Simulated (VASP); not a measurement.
Input of a VASP 6.6.1 run:

File INCAR:

```
SYSTEM = GaP
  ALGO = Normal
  EDIFF = 1E-6
  ENCUT = 500
  GGA = PE
  GGA_COMPAT = .FALSE.
  ISIF = 2
  ISMEAR = -1
  LASPH = .TRUE.
  LCHARG = .FALSE.
  LREAL = .FALSE.
  LWAVE = .FALSE.
  NBANDS = 16
  NELM = 120
  PREC = Accurate
  SIGMA = 0.02
```

KPOINTS

```
k-points
0
G
  8 8 8
  0 0 0
```

File POSCAR:

```
GaP
1.0
    0.0908466430      2.8162459316      2.8162459316
    2.8162459316      0.0908466430      2.8162459316
    2.8162459316      2.8162459316      0.0908466430
Ga P
1 1
Direct
    0.0015535349      0.0015535349      0.0015535349
    0.2484464651      0.2484464651      0.2484464651
```

Potentials or basis: VASP PAW PBE potentials, release 64 (Ga_d, P).

The run is started by

```sh
$ cat potpaw_PBE.64/Ga_d/POTCAR potpaw_PBE.64/P/POTCAR > POTCAR
$ mpirun -np 1 vasp_std > vasp.out
```

(1) Predict the largest force.

(2) What does it give for the pressure?

(3) Predict the band gap on the k mesh.

Results:

(1) 0.026 eV/Å.

(2) -1.3 GPa.

(3) 1.21 eV, direct.

Caveat: the cell differs from its parent crystal (strain along [111] +5.0%).

The PBE single point behind this (2 atoms in its input) took 18 s (wall time) on one MPI rank of Intel Xeon 6975P-C (Granite Rapids). The host was shared, so the time is rough.
